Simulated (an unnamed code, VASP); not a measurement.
Ca3Cl2: VASP beside the unnamed code

```
CELL_PARAMETERS angstrom
5.69840 0.00000 0.00000
0.00000 3.95008 3.94390
0.00000 -3.95008 3.94390
ATOMIC_POSITIONS crystal
Ca 0.00000 0.56305 0.56305
Ca 0.50000 0.56296 0.06300
Ca 0.50000 0.06300 0.56296
Cl 0.00000 0.56305 0.06307
Cl 0.00000 0.06307 0.56305
```

Alike in both runs: functional PBE; k mesh 4 × 4 × 4; occupations gaussian, width 0.1 eV; no spin polarisation.

The unnamed code relaxed the structure, and its values are those at the end. VASP's run is a single point on that final structure, the one shown.

|  | VASP | unnamed code |
| --- | --- | --- |
| version | VASP 6.6.1 | unnamed code |
| potentials or method | VASP PAW PBE potentials, release 64 (Ca_sv, Cl) | scalar-relativistic, plane waves, PAW |
| plane-wave cutoff (eV) | 520 | 420 |
| valence electrons in the cell | 44 | 44 |

```csv
,VASP,unnamed code,unnamed code less VASP
gap on the k mesh at the Fermi level (eV),none,none,-
pressure (GPa),0.0,0.0,-0.04
```

A gap of «none» marks a metal or a gap that the smearing closes. The functional is the same, so the differences come from potentials, cutoffs and numerics.

Run times:

- unnamed code: 154 s of wall time on 1 thread of an Arm Neoverse V1, started by `dft run input.yaml --threads 1 --pin off --max-ram 2560MiB --backend cpu --events-out ev --progress --plain --runs-dir out`.

Each run was timed once on a host shared with other jobs, which can slow it. The unnamed code's time covers its whole relaxation, of 16 steps. The unnamed code was a development build.
